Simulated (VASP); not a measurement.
# Zr3W4Se (P4/mmm) in VASP: notebook, part 2 of 2

VASP 6.6.1. The steps go on from the part before.

## (3) Single point, PBE

INCAR reads:

```
SYSTEM = Zr3W4Se
PREC = Accurate ; ENCUT = 520
EDIFF = 1E-7 ; ISMEAR = 0
SIGMA = 0.2 ; LREAL = .FALSE.
LASPH = .TRUE. ; NELM = 60
ALGO = Normal ; ISIF = 2
LWAVE = .FALSE. ; LCHARG = .TRUE.
GGA = PE ; LELF = .TRUE.
LVHAR = .TRUE. ; NBANDS = 59
```

KPOINTS reads:

```
Automatic mesh
0
G
  5 5 2
  0 0 0
```

POSCAR reads:

```
Zr3W4Se
1.0
    3.2473914788      0.0000000000      0.0000000000
    0.0000000000      3.2473914788      0.0000000000
    0.0000000000      0.0000000000     14.0788009516
Zr W Se
3 4 1
Direct
    0.0000000000      0.0000000000      0.5000000000
    0.5000000000      0.5000000000      0.8652481402
    0.5000000000      0.5000000000      0.1347518598
    0.0000000000      0.0000000000      0.2690216821
    0.5000000000      0.5000000000      0.3709263860
    0.5000000000      0.5000000000      0.6290736140
    0.0000000000      0.0000000000      0.7309783179
    0.0000000000      0.0000000000      0.0000000000
```

Potentials or basis: VASP PAW PBE potentials, release 64 (Zr_sv, W_sv, Se).

Launch:

```bash
$ cat potpaw_PBE.64/Zr_sv/POTCAR potpaw_PBE.64/W_sv/POTCAR potpaw_PBE.64/Se/POTCAR > POTCAR
$ mpirun -np 1 vasp_std > vasp.out
```

OUTCAR:

```text
SYSTEM = Zr3W4Se
   PREC = Accurate
   ENCUT = 520
   EDIFF = 1E-7
   ISMEAR = 0
   LREAL = .FALSE.
   LASPH = .TRUE.
   NELM = 60
   ISIF = 2
   GGA = PE

 ion  position               nearest neighbor table
   1  0.000  0.000  0.500-   5 2.93   6 2.93   5 2.93   6 2.93   5 2.93   6 2.93   5 2.93   6 2.93
                             4 3.25   7 3.25
   2  0.500  0.500  0.865-   7 2.97   7 2.97   7 2.97   7 2.97   8 2.98   8 2.98   8 2.98   8 2.98
                             6 3.33   3 3.79
   3  0.500  0.500  0.135-   4 2.97   4 2.97   4 2.97   4 2.97   8 2.98   8 2.98   8 2.98   8 2.98
                             5 3.33   2 3.79
   4  0.000  0.000  0.269-   5 2.71   5 2.71   5 2.71   5 2.71   3 2.97   3 2.97   3 2.97   3 2.97
                             1 3.25
   5  0.500  0.500  0.371-   4 2.71   4 2.71   4 2.71   4 2.71   1 2.93   1 2.93   1 2.93   1 2.93
                             3 3.33
   6  0.500  0.500  0.629-   7 2.71   7 2.71   7 2.71   7 2.71   1 2.93   1 2.93   1 2.93   1 2.93
                             2 3.33
   7  0.000  0.000  0.731-   6 2.71   6 2.71   6 2.71   6 2.71   2 2.97   2 2.97   2 2.97   2 2.97
                             1 3.25
   8  0.000  0.000  0.000-   2 2.98   3 2.98   2 2.98   3 2.98   2 2.98   3 2.98   2 2.98   3 2.98

  LATTYP: Found a simple tetragonal cell.
 ALAT       =     3.2473914788
 C/A-ratio  =     4.3354184562

  Lattice vectors:

 A1 = (   3.2473914788,   0.0000000000,   0.0000000000)
 A2 = (   0.0000000000,   3.2473914788,   0.0000000000)
 A3 = (   0.0000000000,   0.0000000000,  14.0788009516)

Analysis of symmetry for initial positions (statically):
=====================================================================
 Subroutine PRICEL returns:
 Original cell was already a primitive cell.

 Routine SETGRP: Setting up the symmetry group for a
 simple tetragonal supercell.

 Subroutine GETGRP returns: Found 16 space group operations
 (whereof 16 operations were pure point group operations)
 out of a pool of 16 trial point group operations.

The static configuration has the point symmetry D_4h.

Analysis of symmetry for dynamics (positions and initial velocities):
=====================================================================
 Subroutine PRICEL returns:
 Original cell was already a primitive cell.

 Routine SETGRP: Setting up the symmetry group for a
 simple tetragonal supercell.

 Subroutine GETGRP returns: Found 16 space group operations
 (whereof 16 operations were pure point group operations)
 out of a pool of 16 trial point group operations.

The dynamic configuration has the point symmetry D_4h.

 Subroutine INISYM returns: Found 16 space group operations
 (whereof 16 operations are pure point group operations),
 and found     1 'primitive' translations

----------------------------------------------------------------------------------------

                                     Primitive cell

  volume of cell :     148.4687

  direct lattice vectors                    reciprocal lattice vectors
     3.247391479  0.000000000  0.000000000     0.307939467  0.000000000  0.000000000
     0.000000000  3.247391479  0.000000000     0.000000000  0.307939467  0.000000000
     0.000000000  0.000000000 14.078800952     0.000000000  0.000000000  0.071028776

[... 59 lines left out ...]
  0.200000  0.000000  0.500000      4.000000
  0.400000  0.000000  0.500000      4.000000
  0.200000  0.200000  0.500000      4.000000
  0.400000  0.200000  0.500000      8.000000
  0.400000  0.400000  0.500000      4.000000
   k-points           NKPTS =     12   k-points in BZ     NKDIM =     12   number of bands    NBANDS=     59
   number of dos      NEDOS =    301   number of ions     NIONS =      8
   total plane-waves  NPLWV =  62208
   dimension x,y,z NGX =    24 NGY =   24 NGZ =  108
   dimension x,y,z NGXF=    48 NGYF=   48 NGZF=  216
   ions per type =               3   4   1
   NGX,Y,Z   is equivalent  to a cutoff of  12.29, 12.29, 12.75 a.u.
   NGXF,Y,Z  is equivalent  to a cutoff of  24.57, 24.57, 25.51 a.u.
 SYSTEM =  Zr3W4Se
   PREC   = accura    normal or accurate (medium, high low for compatibility)
   ISTART =      0    job   : 0-new  1-cont  2-samecut
   ICHARG =      2    charge: 1-file 2-atom 10-const
   ISPIN  =      1    spin polarized calculation?
   LNONCOLLINEAR =      F non collinear calculations
   LSORBIT =      F    spin-orbit coupling
   LASPH  =      T    aspherical Exc in radial PAW
   ENCUT  =  520.0 eV  38.22 Ry    6.18 a.u.   6.04  6.04 26.18*2*pi/ulx,y,z
   NELM   =     60;   NELMIN=  2; NELMDL= -5     # of ELM steps
   EDIFF  = 0.1E-06   stopping-criterion for ELM
   LREAL  =      F    real-space projection
   EDIFFG = 0.1E-05   stopping-criterion for IOM
   NSW    =      0    number of steps for IOM
   IBRION =     -1    ionic relax: 0-MD 1-quasi-New 2-CG
   NFREE  =      0    steps in history (QN), initial steepest desc. (CG)
   ISIF   =      2    stress and relaxation
   ISYM   =      2    0-nonsym 1-usesym 2-fastsym
   POTIM  = 0.5000    time-step for ionic-motion
   TEBEG  =    0.0;   TEEND  =   0.0 temperature during run
   PSTRESS=    0.0 pullay stress
   NELECT =      98.0000    total number of electrons
   NUPDOWN=      -1.0000    fix difference up-down
   EMIN   =  10.00;   EMAX   =-10.00  energy-range for DOS
   EFERMI =   0.00;   METHOD = LEGACY
   ISMEAR =     0;   SIGMA  =   0.20  broadening in eV -4-tet -1-fermi 0-gaus
   EFERMI_NEDOS =   21; number of points for ismear=-14 and -15
   IALGO  =     38    algorithm
   IMIX   =      4    mixing-type and parameters
     AMIX     =   0.40;   BMIX     =  1.00
     AMIX_MAG =   1.60;   BMIX_MAG =  1.00
  volume/ion in A,a.u.               =      18.56       125.24
  Fermi-wavevector in a.u.,A,eV,Ry     =   1.425406  2.693626 27.644070  2.031782
  Thomas-Fermi vector in A             =   2.545793
   LORBIT       =      0    0 simple, 1 ext, 2 COOP (PROOUT), +10 PAW based schemes
   GGA     = PE    functional components
   LHFCALC =     F    Hartree Fock is set to
   AEXX    =    0.0000 exact exchange contribution
   IVDW    =     0    specifies the selected vdW correction
   LEPSILON=     F    determine dielectric tensor
   LRPA    =     F    only Hartree local field effects (RPA)
 non-spin polarized calculation
 Gauss-broadening in eV      SIGMA  =   0.20
  energy-cutoff  :      520.00
  volume of cell :      148.47
 maximum number of plane-waves:      4032
   NGX = 13   NGY = 13   NGZ = 53

 number of electron      98.0000007 magnetization

 Free energy of the ion-electron system (eV)
  ---------------------------------------------------
  ext. energy  EPLUGINS =         0.00000000
  ---------------------------------------------------
  free energy    TOTEN  =       -82.17789675 eV

  energy without entropy =      -82.05572412  energy(sigma->0) =      -82.11681043

 E-fermi :   9.8394     XC(G=0): -12.2680

 val. band max:        9.8356586612   @ k =   0.4000   0.2000   0.5000
 cond. band min:       9.8442145054   @ k =   0.4000   0.4000   0.5000
 fundamental gap:      0.0085558442
 Fermi energy:         9.8394379507

 k-point     1 :       0.0000    0.0000    0.0000
  band No.  band energies     occupation
      1     -63.7425      2.00000
      2     -63.7424      2.00000
      3     -63.5478      2.00000
      4     -63.5473      2.00000
      5     -39.1152      2.00000
      6     -39.1119      2.00000
[... 733 lines left out ...]
     58      13.2237      0.00000
     59      13.2592      0.00000

------------------------ aborting loop because EDIFF is reached ----------------------------------------

  FORCE on cell =-STRESS in cart. coord.  units (eV):
  Direction    XX          YY          ZZ          XY          YZ          ZX
  --------------------------------------------------------------------------------------
  -------------------------------------------------------------------------------------
  Total        0.0873447      0.0873447     -0.0781518      0.0000000     -0.0000000     -0.0000000
  in kB        0.9425668      0.9425668     -0.8433636      0.0000000     -0.0000000     -0.0000000
  external PRESSURE =       0.3472567 kB  Pullay stress =       0.0000000 kB

 VOLUME and BASIS-vectors are now :
 -----------------------------------------------------------------------------
  energy-cutoff  :      520.00
  volume of cell :      148.47
      direct lattice vectors                 reciprocal lattice vectors
     3.247391479  0.000000000  0.000000000     0.307939467  0.000000000  0.000000000
     0.000000000  3.247391479  0.000000000     0.000000000  0.307939467  0.000000000
     0.000000000  0.000000000 14.078800952     0.000000000  0.000000000  0.071028776

 POSITION                                       TOTAL-FORCE (eV/Angst)
 -----------------------------------------------------------------------------------
      0.00000      0.00000      7.03940        -0.000000      0.000000      0.000000
      1.62370      1.62370     12.18166        -0.000000      0.000000     -0.043135
      1.62370      1.62370      1.89714        -0.000000      0.000000      0.043135
      0.00000      0.00000      3.78750        -0.000000      0.000000     -0.005460
      1.62370      1.62370      5.22220         0.000000     -0.000000     -0.015729
      1.62370      1.62370      8.85660         0.000000     -0.000000      0.015729
      0.00000      0.00000     10.29130        -0.000000      0.000000      0.005460
      0.00000      0.00000      0.00000        -0.000000      0.000000      0.000000
 -----------------------------------------------------------------------------------
    total drift:                                0.000000     -0.000000      0.000000

  FREE ENERGIE OF THE ION-ELECTRON SYSTEM (eV)
  ---------------------------------------------------
  free  energy   TOTEN  =       -82.1778967459 eV

  energy  without entropy=      -82.0557241237  energy(sigma->0) =      -82.11681043
```

Run time: 80 s. Hardware: 1 thread of Intel Xeon 6975P-C (Granite Rapids), shared host; peak memory 0.29 GiB.

Results:

| Quantity | Value |
| --- | --- |
| Free energy | -82.1779 eV |
| Pressure | 0.0 GPa |
| Largest force | 0.043 eV/Å |
| Band gap on the k mesh | zero (bands 49 and 50 overlap by 0.60 eV) |

Forces in eV/Å, atoms in the order of the input:
```
Zr   0.000  0.000  0.000
Zr   0.000  0.000 -0.043
Zr   0.000  0.000  0.043
W    0.000  0.000 -0.005
W    0.000  0.000 -0.016
W    0.000  0.000  0.016
W    0.000  0.000  0.005
Se   0.000  0.000  0.000
```

Caveat: the k points lie up to 0.39 Å⁻¹ apart, too coarse for converged energies and pressures of a metal; spin-orbit coupling is left out, which moves the levels of the heavy elements.

The gap in the log of VASP goes by the Fermi energy; the results here count the filled bands.